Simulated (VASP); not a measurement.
# In16CO24 (a cell with a defect) in VASP: notebook, part 2 of 2

VASP 6.6.1.

### Step 3. Single point, PBE

INCAR reads:

```
SYSTEM = In16CO24
PREC = Accurate
ENCUT = 520
EDIFF = 1E-6
ISMEAR = -1
SIGMA = 0.01
LREAL = Auto
LASPH = .TRUE.
NELM = 120
ALGO = Normal
ISIF = 2
LWAVE = .FALSE.
LCHARG = .FALSE.
GGA = PE
NBANDS = 204
GGA_COMPAT = .FALSE.
```

KPOINTS reads:

```
Automatic mesh
0
G
  1 1 1
  0 0 0
```

POSCAR reads:

```
In16CO24
1.0
   -5.1442825100      5.1442825100      5.1442825100
    5.1442825100     -5.1442825100      5.1442825100
    5.1442825100      5.1442825100     -5.1442825100
In O C
16 24 1
Direct
    0.2981483807      0.5296188525      0.7579281450
    0.7236946052      0.4659636199      0.2544418969
    0.0097659878      0.4959319390      0.0012932805
    0.0075048367      0.0047702473      0.5049257102
    0.7581251598      0.2919880464      0.5457600734
    0.2522992269      0.7065379852      0.4478083184
    0.7917943838      0.0299599603      0.7311782533
    0.2183866259      0.9647956718      0.2576854979
    0.5304746570      0.7365398367      0.2725613333
    0.7596876712      0.7737008985      0.0551250829
    0.5049623529      0.0136359152      0.0620897082
    0.4899955426      0.4868922916      0.4860458179
    0.2533285249      0.2105656130      0.9658650143
    0.4689539300      0.2155676711      0.7204317595
    0.9818105810      0.2592989396      0.2323103363
    0.0018854913      0.7442815383      0.7914234866
    0.5158446284      0.7385864778      0.4951061679
    0.7651587937      0.5402982816      0.5357934745
    0.5147029726      0.2211808931      0.9745597156
    0.7797359481      0.7286302789      0.2777436887
    0.2275317302      0.4645574957      0.4808780418
    0.2566390935     -0.0091401473      0.0370318892
    0.4570543114      0.4478370882      0.2165613957
    0.9524188243      0.7179699973      1.0016701046
    0.7554008732      0.2413325858      0.2947183591
    0.9664652924      0.5030734597      0.2331692510
    0.2304419514      0.9467613784      0.5130036103
    0.0427839061      0.2607408317      0.0093836215
    0.0541818999      0.5139482513      0.7666157510
    0.7210240676      0.9929564502      1.0025248400
    0.2705793271      0.7373934057      0.2167457751
    1.0014067054      0.9556053717      0.7274003698
    0.7392691775      0.2706661225      0.7774152163
    0.4443035536      0.8549391468      0.7646035171
    0.2542344822      0.2757475891      0.7433399104
    0.4859127575      0.7547639525      0.0367653797
    0.0166639371      0.0463873241      0.2798509796
    0.7697005350      0.0393894580      0.4895435846
    0.5722698927      0.6211578571      0.7721740578
    0.4628455952      0.2263551813      0.4701451554
    0.6162138245      0.9090231710      0.8213942356
```

Potentials or basis: VASP PAW PBE potentials, release 64 (In_d, O, C).

The run is started by

```
$ cat potpaw_PBE.64/In_d/POTCAR potpaw_PBE.64/O/POTCAR potpaw_PBE.64/C/POTCAR > POTCAR
$ mpirun -np 1 vasp_gam > vasp.out
```

Wall time 4.3 min (1 thread of Intel Xeon Platinum 8488C (Sapphire Rapids), shared host); peak memory 0.68 GiB.

The run converged. Its results:

- Free energy: -227.6787 eV
- Pressure: 8.4 GPa
- Largest force: 0.880 eV/Å
- Band gap on the k mesh: 2.15 eV

Forces in eV/Å, atoms in the order of the input:
```
In  -0.080  0.104  0.097
In  -0.040  0.003 -0.001
In  -0.043  0.003  0.010
In  -0.058 -0.019  0.040
In  -0.006 -0.001  0.056
In   0.001  0.093  0.071
In  -0.224 -0.161 -0.012
In   0.029 -0.019 -0.061
In  -0.068 -0.009 -0.025
In  -0.211  0.013 -0.163
In   0.239  0.012 -0.235
In   0.149  0.132  0.060
In   0.007 -0.030 -0.006
In   0.038 -0.039  0.090
In  -0.058 -0.038  0.042
In  -0.061  0.019  0.036
O    0.094  0.149  0.228
O   -0.074  0.024  0.041
O    0.000  0.003 -0.015
O   -0.030  0.004 -0.020
O    0.041 -0.071  0.073
O    0.101 -0.106 -0.061
O    0.023  0.038 -0.066
O   -0.026  0.074  0.070
O   -0.129  0.051  0.059
O    0.005 -0.017  0.027
O   -0.005 -0.018  0.023
O   -0.051 -0.048 -0.089
O   -0.074  0.063  0.054
O    0.007 -0.085 -0.141
O   -0.019  0.007  0.006
O   -0.060 -0.022 -0.007
O   -0.024 -0.017  0.016
O    0.296 -0.152 -0.034
O   -0.028 -0.020 -0.072
O    0.151 -0.041  0.023
O   -0.054 -0.221 -0.075
O   -0.082 -0.087  0.122
O   -0.256  0.354 -0.764
O   -0.061 -0.043  0.029
C    0.643  0.118  0.574
```

Stress tensor (GPa, compression positive):
```
 9.59  1.61 -1.32
 1.61  8.84 -1.01
-1.32 -1.01  6.66
```

Levels at points of the mesh, in eV from the valence-band top:
| k point | band 174 | band 175 | band 176 | band 177 | band 178 | band 179 | band 180 | band 181 | band 182 | band 183 |
| --- | --- | --- | --- | --- | --- | --- | --- | --- | --- | --- |
| (0.00, 0.00, 0.00) | -1.62 | -1.50 | -1.36 | -1.21 | 0.00 | 2.15 | 2.88 | 3.01 | 3.16 | 3.31 |

Caveat: the k points lie up to 0.86 Å⁻¹ apart; spin-orbit coupling is left out, which moves the levels of the heavy elements.

### Step 4. Single point, PBE

INCAR reads:

```
ALGO = Normal
EDIFF = 1E-6
ENCUT = 520
GGA = PE
GGA_COMPAT = F
ISIF = 2
ISMEAR = -1
LASPH = T
LCHARG = F
LREAL = Auto
LWAVE = F
NBANDS = 204
NELM = 120
PREC = Accurate
SIGMA = 0.01
```

KPOINTS reads:

```
k-points
0
Gamma
  1 1 1
```

POSCAR reads:

```
In16CO24
1.0
   -5.1442825100      5.1442825100      5.1442825100
    5.1442825100     -5.1442825100      5.1442825100
    5.1442825100      5.1442825100     -5.1442825100
In O C
16 24 1
Direct
    0.2934485999      0.5223017971      0.7606608876
    0.7234334414      0.4631768367      0.2509872849
    0.0137046323      0.5012164466      0.0060637222
    0.0057461852     -0.0008881705      0.5015511872
    0.7627986978      0.2950313279      0.5434059064
    0.2642723251      0.7183225246      0.4592066037
    0.7915109623      0.0423858914      0.7281299176
    0.2158972603      0.9654559193      0.2591567429
    0.5341130653      0.7335392239      0.2794785273
    0.7506589097      0.7626285089      0.0462587347
    0.5045967042      0.0136134631      0.0764062820
    0.4964613617      0.4872590094      0.4965167630
    0.2519641947      0.2103449797      0.9662194855
    0.4773602529      0.2436182301      0.7275897062
    0.9898895502      0.2637268652      0.2344361916
    0.0046041406      0.7473219040      0.7905749717
    0.5400263292      0.7484759036      0.5213003941
    0.7680848578      0.5407405201      0.5352603584
    0.5151733006      0.2252907957      0.9756000939
    0.7785060389      0.7246137810      0.2751983386
    0.2375323473      0.4755700130      0.4892120515
    0.2539288030     -0.0078277194      0.0365904282
    0.4535523653      0.4481016537      0.2228839489
    0.9552831693      0.7225512971      1.0028727019
    0.7617942818      0.2418316835      0.2915527087
    0.9757537597      0.5111969444      0.2410988311
    0.2409489560      0.9592072345      0.5172494891
    0.0412482206      0.2621162421      0.0081021017
    0.0580621300      0.5201694298      0.7695919678
    0.7231603227      0.9903234300      0.9959061327
    0.2797237510      0.7399963926      0.2255664415
    0.9934333875      0.9535057592      0.7254105879
    0.7459118920      0.2854566205      0.7758590226
    0.4416810305      0.8644645762      0.7746376666
    0.2328526860      0.2646308785      0.7401780506
    0.4886018595      0.7546946523      0.0388428317
    0.0083799830      0.0420999429      0.2734270517
    0.7658660838      0.0375357496      0.4800799713
    0.5497907618      0.5305601888      0.7777029143
    0.4652873351      0.2205256025      0.4551737770
    0.6148659203      0.9547657988      0.8328183749
```

The run is started by

```
$ cat potpaw_PBE.64/In_d/POTCAR potpaw_PBE.64/O/POTCAR potpaw_PBE.64/C/POTCAR > POTCAR
$ mpirun -np 1 vasp_gam > vasp.out
```

It took 4.2 min on 1 thread of Intel Xeon Platinum 8488C (Sapphire Rapids), shared host; peak memory 0.68 GiB.

Results (log left out):

```
Free energy            : -228.7838 eV
Pressure               : 7.4 GPa
Largest force          : 0.319 eV/Å
Band gap on the k mesh : 2.27 eV
```

Forces on the atoms (eV/Å):
```
In   0.015 -0.015  0.001
In   0.015  0.006  0.007
In  -0.004 -0.001  0.002
In  -0.008 -0.005  0.007
In  -0.010 -0.003  0.000
In   0.015  0.023 -0.024
In   0.025  0.005 -0.041
In  -0.015 -0.012 -0.010
In  -0.006 -0.012  0.016
In   0.013 -0.006  0.008
In   0.014 -0.003 -0.010
In   0.003  0.011 -0.013
In  -0.016  0.006 -0.007
In  -0.001  0.002 -0.008
In  -0.015 -0.001 -0.011
In  -0.001 -0.002  0.025
O    0.035  0.028  0.002
O   -0.005 -0.010  0.014
O   -0.019  0.003 -0.005
O    0.009  0.016 -0.003
O    0.005  0.008  0.000
O    0.014 -0.018 -0.011
O    0.006  0.000 -0.003
O    0.000  0.007 -0.002
O   -0.005  0.017  0.015
O    0.016 -0.009 -0.002
O    0.007  0.009 -0.007
O   -0.005  0.003 -0.003
O   -0.003  0.009 -0.007
O    0.080  0.251 -0.019
O   -0.014 -0.009  0.028
O    0.001 -0.001  0.001
O    0.008  0.001 -0.013
O    0.015 -0.171 -0.241
O   -0.003 -0.001 -0.010
O   -0.002 -0.005  0.006
O    0.003 -0.012  0.007
O   -0.021 -0.026  0.011
O   -0.012 -0.005  0.015
O   -0.004  0.004  0.003
C   -0.129 -0.081  0.281
```

Stress tensor (GPa, compression positive):
```
 8.05  1.13 -0.79
 1.13  7.02 -0.79
-0.79 -0.79  7.21
```

Levels at points of the mesh, in eV from the valence-band top:
```csv
k point,band 174,band 175,band 176,band 177,band 178,band 179,band 180,band 181,band 182,band 183
"(0.00, 0.00, 0.00)",-1.59,-1.57,-1.48,-1.22,0.00,2.27,2.93,3.07,3.43,3.50
```

Caveat: the k points lie up to 0.86 Å⁻¹ apart; spin-orbit coupling is left out, which moves the levels of the heavy elements.

### Step 5. Summary

```csv
cell,gap on the mesh (eV),pressure (GPa),largest force (eV/Å)
"as given, atomic positions A",2.15,8.4,0.88
"as given, atomic positions B",2.15,8.4,0.88
"as given, atomic positions C",2.27,7.4,0.32
```

Alike in all rows: task single point; level PBE; potentials or basis VASP PAW PBE potentials, release 64 (In_d, O, C); no spin polarisation; k mesh 1 × 1 × 1; cutoff (eV) 520; smearing fermi-dirac 0.01 eV.

Caveats: all runs use coarse meshes; spin-orbit coupling is left out, which moves the levels of the heavy elements.

Absolute energies hang on the potentials; compare differences alone.
